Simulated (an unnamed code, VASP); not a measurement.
# Ta4H3: VASP beside the unnamed code

```
CELL_PARAMETERS angstrom
4.24325 0.00000 0.00000
-2.12162 3.67476 0.00000
0.00000 0.00000 5.58079
ATOMIC_POSITIONS crystal
Ta 0.50000 0.00000 0.00000
Ta 0.00000 0.50000 0.00000
Ta 0.50000 0.50000 0.00000
Ta 0.00000 0.00000 0.50000
H 0.00000 0.00000 0.20609
H 0.00000 0.00000 0.79391
H 0.00000 0.00000 0.00000
```

Alike in both runs: task relaxation of cell and atoms; functional PBE; k mesh 4 × 4 × 3; occupations gaussian, width 0.2 eV; no spin polarisation.

|  | VASP | unnamed code |
| --- | --- | --- |
| version | VASP 6.6.1 | unnamed code |
| potentials or method | VASP PAW PBE potentials, release 64 (Ta_pv, H) | scalar-relativistic, plane waves, PAW |
| plane-wave cutoff (eV) | 500 | 420 |
| valence electrons in the cell | 47 | 55 |

```csv
,VASP,unnamed code,unnamed code less VASP
"gap on the k mesh at the Fermi level, each at its own relaxed structure (eV)",none,none,-
relaxed volume (Å³/atom),16.69,16.75,+0.055
relaxed length of the cell vector where the two differ most in proportion (Å),5.239,5.250,+0.0109
```

A gap of «none» marks a metal or a gap that the smearing closes. VASP's potentials hold 47 valence electrons a cell and the unnamed code's 55, so a difference there can come from the potentials and not from the codes.

The k mesh is coarse, so the values compare programs but aren't converged. Neither program's run includes spin-orbit coupling. Noted on VASP's run: the volume moved by over 15 %.

Time and hardware:

- unnamed code: 18 s of wall time on 1 thread of an Intel Xeon Platinum 8488C (Sapphire Rapids), started by `dft run input.yaml --threads 1 --pin off --max-ram 2560MiB --backend cpu --events-out ev --progress --plain --runs-dir out`.

Each time is that of a single run on a host shared with other jobs, which can slow it. The unnamed code's time covers its whole relaxation, of 10 steps. The unnamed code was a development build. These times show the scale of the cost.
